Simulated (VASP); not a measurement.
OH2, in a box:

```xyz
3
Lattice="12.0146 0.0000 0.0000 0.0000 12.5146 0.0000 0.0000 0.0000 13.0146" Properties=species:S:1:pos:R:3 pbc="T T T"
O     6.0887    6.2598    6.8968
H     6.0326    7.1151    6.4440
H     6.0492    5.6104    6.1780
```

Base run:

| Item | Value |
| --- | --- |
| Program | VASP 6.6.1 |
| Functional | PBE |
| Dispersion | D4 |
| Potentials or basis | VASP PAW PBE potentials, release 64 (O, H) |
| Cutoff | 520 eV |
| k mesh | 1 × 1 × 1 |
| Occupations | gaussian, width 0.005 eV |
| Spin | no spin polarisation |

Its results: gap between the frontier levels 6.22 eV; largest force 0.140 eV/Å.

The run is repeated on the same cell with these changes: functional from PBE to RPBE; dispersion from D4 to none. What comes out?

Gap between the frontier levels 6.10 eV; largest force 0.150 eV/Å.

Several settings changed at once.

Caveats: the PAW data sets were made with another functional, which shifts forces and pressure a little (at least some runs).

Wall times with 3 atoms in the input: RPBE single point, 2.5 min; PBE+D4 single point, 3.4 min. They ran on one MPI rank of Intel Xeon 8481C. Launch command: `mpirun -np 1 vasp_gam > vasp.out`. Each time covers all that its run computed. The hosts were shared with other jobs, which can slow a run.
